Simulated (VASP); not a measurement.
Write the native input for VASP 6.6.1 that does the following.

| Property | Result |
| --- | --- |
| Task | relaxation of cell and atoms |
| Functional | PBE |
| Potentials or basis | VASP PAW PBE potentials, release 64 (Al, V_sv, N) |
| Cutoff | 600 eV |
| k mesh | 12 × 12 × 4 |
| Occupations | gaussian, width 0.1 eV |
| Spin | no spin polarisation |
| Dipole correction | no |
| Further INCAR settings | ALGO = Normal; EDIFF = 1e-06; IBRION = 2; EDIFFG = -0.001; NSW = 80; ISIF = 3 |

The structure of Al4VN2 lies in POSCAR:

```
Al4VN2
1.0
    2.9999686467      0.0000000000      0.0000000000
   -1.4999843234      2.5980490586      0.0000000000
    0.0000000000      0.0000000000     12.0776536386
Al V N
4 1 2
Direct
    0.6666666667      0.3333333333      0.3842218887
    0.3333333333      0.6666666667      0.1669054312
    0.3333333333      0.6666666667      0.6157781113
    0.6666666667      0.3333333333      0.8330945688
    0.0000000000      0.0000000000      0.0000000000
    0.3333333333      0.6666666667      0.3231275700
    0.6666666667      0.3333333333      0.6768724300
```

These files were run (other wordings do the same):

INCAR

```
PREC = Accurate
ENCUT = 600
EDIFF = 1E-6
ISMEAR = 0
SIGMA = 0.1
LREAL = F
LASPH = T
NELM = 60
ALGO = Normal
ISIF = 3
LWAVE = F
LCHARG = F
GGA = PE
IBRION = 2
NSW = 80
EDIFFG = -0.001
```

KPOINTS

```
Automatic mesh
0
Gamma
  12 12 4
```

Potentials or basis: VASP PAW PBE potentials, release 64 (Al, V_sv, N).

Command:

```bash
$ cat potpaw_PBE.64/Al/POTCAR potpaw_PBE.64/V_sv/POTCAR potpaw_PBE.64/N/POTCAR > POTCAR
$ mpirun -np 1 vasp_std > vasp.out
```

Results of the run:

The relaxed volume is 13.43 Å³/atom. The relaxed cell is a = 2.999 Å, b = 2.999 Å, c = 12.070 Å, α = 90.00°, β = 90.00°, γ = 120.00°. The space group after relaxing (to 0.1 Å) is P-3m1 (No. 164), the energy gained by relaxing is 0.0 meV/atom and the ionic steps are 39. The pressure after relaxing is 0.0 GPa and the band gap on the k mesh is zero (an odd number of electrons rules out a gap without spin polarisation).

Caveat: the run has no spin polarisation.

Run time: 10 min on 1 thread of Intel(R) Xeon(R) 6975P-C (Granite Rapids), with other jobs on the host, peak memory 0.34 GiB.
